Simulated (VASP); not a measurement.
# Bi (Fd-3m) in VASP: single point with PBE

Aim: the single point of Bi with PBE.

Everything below comes from runs of VASP 6.6.1. Logs are shortened: lines on timing, memory, paths and dates and some standing lists are left out, and cuts for length are marked.

## (1) The cell of the first run

It takes space group Fd-3m (No. 227, cubic). Conventional cell: a = 7.439 Å, b = 7.439 Å, c = 7.439 Å, α = 90.00°, β = 90.00°, γ = 90.00°. Bi (site symmetry -43m) has 4 Bi at 3.22 Å within 4.2 Å.

This isn't the form of Bi at room conditions, which is rhombohedral.

## (2) Single point, PBE

Input file INCAR:

```
SYSTEM = Bi
ALGO = Normal
EDIFF = 1E-6
ENCUT = 520
GGA = PE
ISIF = 2
ISMEAR = -1
LASPH = .True.
LCHARG = .False.
LREAL = .False.
LWAVE = .False.
NBANDS = 22
NELM = 100
PREC = Accurate
SIGMA = 0.06122561905347299
```

Input file KPOINTS:

```
k-points
0
Gamma
  26 26 26
  0 0 0
```

Input file POSCAR:

```
Bi
1.0
    0.0000000000      3.7194742556      3.7194742556
    3.7194742556      0.0000000000      3.7194742556
    3.7194742556      3.7194742556      0.0000000000
Bi
2
Direct
    0.0000000000      0.0000000000      0.0000000000
    0.2500000000      0.2500000000      0.2500000000
```

Potentials or basis: VASP PAW PBE potentials, release 64 (Bi_d).

On the command line:

```console
$ cat potpaw_PBE.64/Bi_d/POTCAR > POTCAR
$ mpirun -np 1 vasp_std > vasp.out
```

OUTCAR:

```text
SYSTEM = Bi
   EDIFF = 1E-6
   ENCUT = 520
   GGA = PE
   ISIF = 2
   ISMEAR = -1
   LASPH = .True.
   LREAL = .False.
   NELM = 100
   PREC = Accurate

 ion  position               nearest neighbor table
   1  0.000  0.000  0.000-   2 3.22   2 3.22   2 3.22   2 3.22
   2  0.250  0.250  0.250-   1 3.22   1 3.22   1 3.22   1 3.22

  LATTYP: Found a face centered cubic cell.
 ALAT       =     7.4389485112

  Lattice vectors:

 A1 = (   0.0000000000,   3.7194742556,   3.7194742556)
 A2 = (   3.7194742556,   0.0000000000,   3.7194742556)
 A3 = (   3.7194742556,   3.7194742556,   0.0000000000)

Analysis of symmetry for initial positions (statically):
=====================================================================
 Subroutine PRICEL returns:
 Original cell was already a primitive cell.

 Routine SETGRP: Setting up the symmetry group for a
 face centered cubic supercell.

 Subroutine GETGRP returns: Found 48 space group operations
 (whereof 24 operations were pure point group operations)
 out of a pool of 48 trial point group operations.

The static configuration has the point symmetry T_d .
 The point group associated with its full space group is O_h .

Analysis of symmetry for dynamics (positions and initial velocities):
=====================================================================
 Subroutine PRICEL returns:
 Original cell was already a primitive cell.

 Routine SETGRP: Setting up the symmetry group for a
 face centered cubic supercell.

 Subroutine GETGRP returns: Found 48 space group operations
 (whereof 24 operations were pure point group operations)
 out of a pool of 48 trial point group operations.

The dynamic configuration has the point symmetry T_d .
 The point group associated with its full space group is O_h .

 Subroutine INISYM returns: Found 48 space group operations
 (whereof 24 operations are pure point group operations),
 and found     1 'primitive' translations

----------------------------------------------------------------------------------------

                                     Primitive cell

  volume of cell :     102.9140

  direct lattice vectors                    reciprocal lattice vectors
     0.000000000  3.719474256  3.719474256    -0.134427601  0.134427601  0.134427601
     3.719474256  0.000000000  3.719474256     0.134427601 -0.134427601  0.134427601
     3.719474256  3.719474256  0.000000000     0.134427601  0.134427601 -0.134427601

  length of vectors
     5.260130937  5.260130937  5.260130937     0.232835434  0.232835434  0.232835434

  position of ions in fractional coordinates (direct lattice)
     0.000000000  0.000000000  0.000000000
     0.250000000  0.250000000  0.250000000

  ion indices of the primitive-cell ions
   primitive index   ion index
                 1           1
                 2           2

----------------------------------------------------------------------------------------

 KPOINTS: k-points

Automatic generation of k-mesh.
 Grid dimensions read from file:
 generate k-points for:   26   26   26

 Generating k-lattice:

  Cartesian coordinates                     Fractional coordinates (reciprocal lattice)
    -0.005170292  0.005170292  0.005170292     0.038461538  0.000000000  0.000000000
     0.005170292 -0.005170292  0.005170292     0.000000000  0.038461538  0.000000000
     0.005170292  0.005170292 -0.005170292     0.000000000  0.000000000  0.038461538

  Length of vectors
     0.008955209  0.008955209  0.008955209

  Shift w.r.t. Gamma in fractional coordinates (k-lattice)
     0.000000000  0.000000000  0.000000000

 Subroutine IBZKPT returns following result:
 ===========================================

 Found    511 irreducible k-points:

 Following reciprocal coordinates:
            Coordinates               Weight
  0.000000  0.000000  0.000000      1.000000
  0.038462  0.000000  0.000000      8.000000
  0.076923  0.000000  0.000000      8.000000
  0.115385  0.000000  0.000000      8.000000
  0.153846  0.000000  0.000000      8.000000
  0.192308  0.000000  0.000000      8.000000
[... 16 lines left out ...]
  0.346154  0.038462  0.000000     24.000000
  0.384615  0.038462  0.000000     24.000000
 [... further k-points ...]
   k-points           NKPTS =    511   k-points in BZ     NKDIM =    511   number of bands    NBANDS=     22
   number of dos      NEDOS =    301   number of ions     NIONS =      2
   total plane-waves  NPLWV =  64000
   dimension x,y,z NGX =    40 NGY =   40 NGZ =   40
   dimension x,y,z NGXF=    80 NGYF=   80 NGZF=   80
   ions per type =               2
   NGX,Y,Z   is equivalent  to a cutoff of  12.64, 12.64, 12.64 a.u.
   NGXF,Y,Z  is equivalent  to a cutoff of  25.28, 25.28, 25.28 a.u.
 SYSTEM =  Bi
   PREC   = accura    normal or accurate (medium, high low for compatibility)
   ISTART =      0    job   : 0-new  1-cont  2-samecut
   ICHARG =      2    charge: 1-file 2-atom 10-const
   ISPIN  =      1    spin polarized calculation?
   LNONCOLLINEAR =      F non collinear calculations
   LSORBIT =      F    spin-orbit coupling
   LASPH  =      T    aspherical Exc in radial PAW
   ENCUT  =  520.0 eV  38.22 Ry    6.18 a.u.   9.78  9.78  9.78*2*pi/ulx,y,z
   NELM   =    100;   NELMIN=  2; NELMDL= -5     # of ELM steps
   EDIFF  = 0.1E-05   stopping-criterion for ELM
   LREAL  =      F    real-space projection
   EDIFFG = 0.1E-04   stopping-criterion for IOM
   NSW    =      0    number of steps for IOM
   IBRION =     -1    ionic relax: 0-MD 1-quasi-New 2-CG
   NFREE  =      0    steps in history (QN), initial steepest desc. (CG)
   ISIF   =      2    stress and relaxation
   ISYM   =      2    0-nonsym 1-usesym 2-fastsym
   POTIM  = 0.5000    time-step for ionic-motion
   TEBEG  =    0.0;   TEEND  =   0.0 temperature during run
   PSTRESS=    0.0 pullay stress
   NELECT =      30.0000    total number of electrons
   NUPDOWN=      -1.0000    fix difference up-down
   EMIN   =  10.00;   EMAX   =-10.00  energy-range for DOS
   EFERMI =   0.00;   METHOD = LEGACY
   ISMEAR =    -1;   SIGMA  =   0.06  broadening in eV -4-tet -1-fermi 0-gaus
   EFERMI_NEDOS =   21; number of points for ismear=-14 and -15
   IALGO  =     38    algorithm
   IMIX   =      4    mixing-type and parameters
     AMIX     =   0.40;   BMIX     =  1.00
     AMIX_MAG =   1.60;   BMIX_MAG =  1.00
  volume/ion in A,a.u.               =      51.46       347.25
  Fermi-wavevector in a.u.,A,eV,Ry     =   1.085485  2.051269 16.031431  1.178277
  Thomas-Fermi vector in A             =   2.221599
   LORBIT       =      0    0 simple, 1 ext, 2 COOP (PROOUT), +10 PAW based schemes
   GGA     = PE    functional components
   LHFCALC =     F    Hartree Fock is set to
   AEXX    =    0.0000 exact exchange contribution
   IVDW    =     0    specifies the selected vdW correction
   LEPSILON=     F    determine dielectric tensor
   LRPA    =     F    only Hartree local field effects (RPA)
 non-spin polarized calculation
  energy-cutoff  :      520.00
  volume of cell :      102.91
 maximum number of plane-waves:      2798
   NGX = 19   NGY = 19   NGZ = 19

 number of electron      30.0000014 magnetization

 Free energy of the ion-electron system (eV)
  ---------------------------------------------------
  ext. energy  EPLUGINS =         0.00000000
  ---------------------------------------------------
  free energy    TOTEN  =        -7.36345531 eV

  energy without entropy =       -7.35154326  energy(sigma->0) =       -7.35749928

 E-fermi :   2.9899     XC(G=0):  -7.6090

 val. band max:        2.9862914954   @ k =  -0.3846   0.4615   0.1154
 cond. band min:       2.9900254842   @ k =  -0.4231   0.4231   0.1538
 fundamental gap:      0.0037339888
 Fermi energy:         2.9899482596

 k-point     1 :       0.0000    0.0000    0.0000
  band No.  band energies     occupation
      1     -19.6977      2.00000
      2     -19.6977      2.00000
      3     -19.6977      2.00000
      4     -19.6659      2.00000
      5     -19.6659      2.00000
      6     -19.5381      2.00000
[... 14 lines left out ...]
     21       9.8542      0.00000
     22      10.3912      0.00000

 k-point     2 :       0.0385    0.0000    0.0000
  band No.  band energies     occupation
      1     -19.6982      2.00000
      2     -19.6982      2.00000
      3     -19.6975      2.00000
      4     -19.6652      2.00000
      5     -19.6652      2.00000
      6     -19.5392      2.00000
[... 14 lines left out ...]
     21       9.7421      0.00000
     22      10.3386      0.00000

 k-point     3 :       0.0769    0.0000    0.0000
  band No.  band energies     occupation
      1     -19.6995      2.00000
      2     -19.6995      2.00000
      3     -19.6969      2.00000
      4     -19.6635      2.00000
      5     -19.6635      2.00000
      6     -19.5416      2.00000
[... 14 lines left out ...]
     21       9.5503      0.00000
     22      10.2084      0.00000

 k-point     4 :       0.1154    0.0000    0.0000
  band No.  band energies     occupation
      1     -19.7013      2.00000
      2     -19.7013      2.00000
      3     -19.6959      2.00000
      4     -19.6610      2.00000
      5     -19.6610      2.00000
      6     -19.5448      2.00000
[... 14 lines left out ...]
     21       9.3743      0.00000
     22      10.0521      0.00000

 k-point     5 :       0.1538    0.0000    0.0000
  band No.  band energies     occupation
      1     -19.7034      2.00000
      2     -19.7034      2.00000
      3     -19.6946      2.00000
      4     -19.6579      2.00000
      5     -19.6579      2.00000
      6     -19.5482      2.00000
[... 417 lines left out ...]
 k-point    22 :       0.3077    0.0385    0.0000
  band No.  band energies     occupation
      1     -19.7112      2.00000
      2     -19.7099      2.00000
      3     -19.6877      2.00000
      4     -19.6478      2.00000
      5     -19.6449      2.00000
      6     -19.5619      2.00000
[... 14 lines left out ...]
     21       9.3595      0.00000
     22      10.0307      0.00000

 k-point    23 :       0.3462    0.0385    0.0000
  band No.  band energies     occupation
      1     -19.7125      2.00000
      2     -19.7113      2.00000
      3     -19.6857      2.00000
      4     -19.6453      2.00000
      5     -19.6427      2.00000
      6     -19.5639      2.00000
[... 14 lines left out ...]
     21       9.4684      0.00000
     22      10.0726      0.00000

 k-point    24 :       0.3846    0.0385    0.0000
  band No.  band energies     occupation
      1     -19.7136      2.00000
      2     -19.7124      2.00000
      3     -19.6840      2.00000
      4     -19.6432      2.00000
      5     -19.6410      2.00000
      6     -19.5653      2.00000
[... 14 lines left out ...]
     21       9.6189      0.00000
     22       9.9445      0.00000

 [... further k-points ...]

------------------------ aborting loop because EDIFF is reached ----------------------------------------

  FORCE on cell =-STRESS in cart. coord.  units (eV):
  Direction    XX          YY          ZZ          XY          YZ          ZX
  --------------------------------------------------------------------------------------
  -------------------------------------------------------------------------------------
  Total       -1.0194032     -1.0194032     -1.0194032      0.0000000      0.0000000     -0.0000000
  in kB      -15.8701826    -15.8701826    -15.8701826      0.0000000      0.0000000     -0.0000000
  external PRESSURE =     -15.8701826 kB  Pullay stress =       0.0000000 kB

 VOLUME and BASIS-vectors are now :
 -----------------------------------------------------------------------------
  energy-cutoff  :      520.00
  volume of cell :      102.91
      direct lattice vectors                 reciprocal lattice vectors
     0.000000000  3.719474256  3.719474256    -0.134427601  0.134427601  0.134427601
     3.719474256  0.000000000  3.719474256     0.134427601 -0.134427601  0.134427601
     3.719474256  3.719474256  0.000000000     0.134427601  0.134427601 -0.134427601

 POSITION                                       TOTAL-FORCE (eV/Angst)
 -----------------------------------------------------------------------------------
      0.00000      0.00000      0.00000        -0.000000     -0.000000     -0.000000
      1.85974      1.85974      1.85974         0.000000      0.000000      0.000000
 -----------------------------------------------------------------------------------
    total drift:                               -0.000000     -0.000000      0.000000

  FREE ENERGIE OF THE ION-ELECTRON SYSTEM (eV)
  ---------------------------------------------------
  free  energy   TOTEN  =        -7.3634553061 eV

  energy  without entropy=       -7.3515432560  energy(sigma->0) =       -7.35749928
```

Wall time 15 min (1 thread of Oxide Virtual Turin-like, shared host); peak memory 0.89 GiB.

What came out:

```
Free energy            : -7.3635 eV
Pressure               : -1.6 GPa
Band gap on the k mesh : zero (bands 15 and 16 overlap by 0.82 eV)
```

Caveat: spin-orbit coupling is left out, which moves the levels of the heavy elements.
